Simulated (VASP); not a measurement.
Here is a VASP 6.6.1 calculation.

Contents of INCAR:

```
SYSTEM = MnO
PREC     = Accurate       ! precision mode
ENCUT    = 520            ! plane-wave cutoff, eV
EDIFF    = 1E-6           ! SCF threshold, eV
ISMEAR   = -1             ! smearing method
SIGMA    = 0.05           ! smearing width, eV
LREAL    = .FALSE.        ! projectors in reciprocal space
LASPH    = .TRUE.         ! aspherical terms in the spheres
NELM     = 80             ! most SCF steps
ALGO     = Normal         ! electronic algorithm
ISIF     = 2              ! what is computed and relaxed
LWAVE    = .FALSE.        ! write WAVECAR
LCHARG   = .FALSE.        ! write CHGCAR
GGA      = PE             ! functional
NBANDS   = 27             ! bands
```

File KPOINTS:

```
Automatic mesh
0
G
  9 9 5
  0 0 0
```

The input POSCAR:

```
MnO
1.0
    3.3717000000      0.0000000000      0.0000000000
   -1.6858500000      2.9199778500      0.0000000000
    0.0000000000      0.0000000000      5.3855000000
Mn O
2 2
Direct
    0.3333333300      0.6666666700      0.0109600000
    0.6666666700      0.3333333300      0.5109600000
    0.3333333300      0.6666666700      0.3754700000
    0.6666666700      0.3333333300      0.8754700000
```

Potentials or basis: VASP PAW PBE potentials, release 64 (Mn_pv, O).

The run is started by

```console
$ cat potpaw_PBE.64/Mn_pv/POTCAR potpaw_PBE.64/O/POTCAR > POTCAR
$ mpirun -np 1 vasp_std > vasp.out
```

**Question.** Predict the pressure.

**Answer.** -28.7 GPa.

**Question.** Estimate the band gap on the k mesh.

**Answer.** Zero (bands 19 and 20 overlap by 0.38 eV).

Forces on the atoms (eV/Å):
```
Mn   0.000  0.000 -0.334
Mn   0.000  0.000 -0.334
O    0.000  0.000  0.334
O    0.000  0.000  0.334
```

Caveat: the stress differs along the axes, from -31 to -24 GPa; the run has no spin polarisation; semilocal functionals often make such compounds metallic where correlation or magnetic order opens a gap, which also shifts bond lengths. With open d or f shells a metallic result of PBE can be an artefact of self-interaction; +U or a hybrid may open a gap.

Run time: the PBE single point behind this (4 atoms in its input) needed 22 s of wall time on one MPI rank of Intel Xeon 6975P-C (Granite Rapids). The host was shared with other jobs, which can slow a run.
